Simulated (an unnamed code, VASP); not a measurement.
**One calculation of Ti, two programs**

```
Ti
1.0
     5.87824    0.00000    0.00000
    -2.93912    5.09071    0.00000
     0.00000    0.00000    4.64884
Ti
8
Direct
  0.16667 0.33333 0.25000
  0.33333 0.16667 0.75000
  0.16667 0.83333 0.25000
  0.33333 0.66667 0.75000
  0.66667 0.33333 0.25000
  0.83333 0.16667 0.75000
  0.66667 0.83333 0.25000
  0.83333 0.66667 0.75000
```

Alike in both runs: functional PBE; k mesh 8 × 8 × 10; occupations gaussian, width 0.1 eV; no spin polarisation.

The unnamed code relaxed the structure, and its values are those at the end. VASP's run is a single point on that final structure, the one shown.

```csv
,VASP,unnamed code
version,VASP 6.6.1,unnamed code
potentials or method,"VASP PAW PBE potentials, release 64 (Ti_sv)","scalar-relativistic, plane waves, PAW"
plane-wave cutoff (eV),550,420
valence electrons in the cell,96,96
```

```csv
,VASP,unnamed code,unnamed code less VASP
gap on the k mesh at the Fermi level (eV),none,none,-
pressure (GPa),-0.3,0.0,+0.27
```

A gap of «none» marks a metal or a gap that the smearing closes. The functional is the same, so the differences come from potentials, cutoffs and numerics.

Time and hardware:

|  | unnamed code | VASP |
| --- | --- | --- |
| wall time | 38 s | not given |
| run on | 4 threads | 4 cores (one MPI rank each) |
| processor | AMD EPYC 7R13 (Zen 3) | Intel Xeon 6975P-C (Granite Rapids) |
| launch command | `dft run input.yaml --threads 4 --pin off --max-ram 8192MiB --backend cpu --events-out ev --progress --plain --runs-dir out` | `mpirun -np 4 vasp_std > vasp.out` |

Each time is that of a single run on a host shared with other jobs, which can slow it. The unnamed code's time covers its whole relaxation, of 5 steps. The unnamed code was a development build. These times show the scale of the cost.
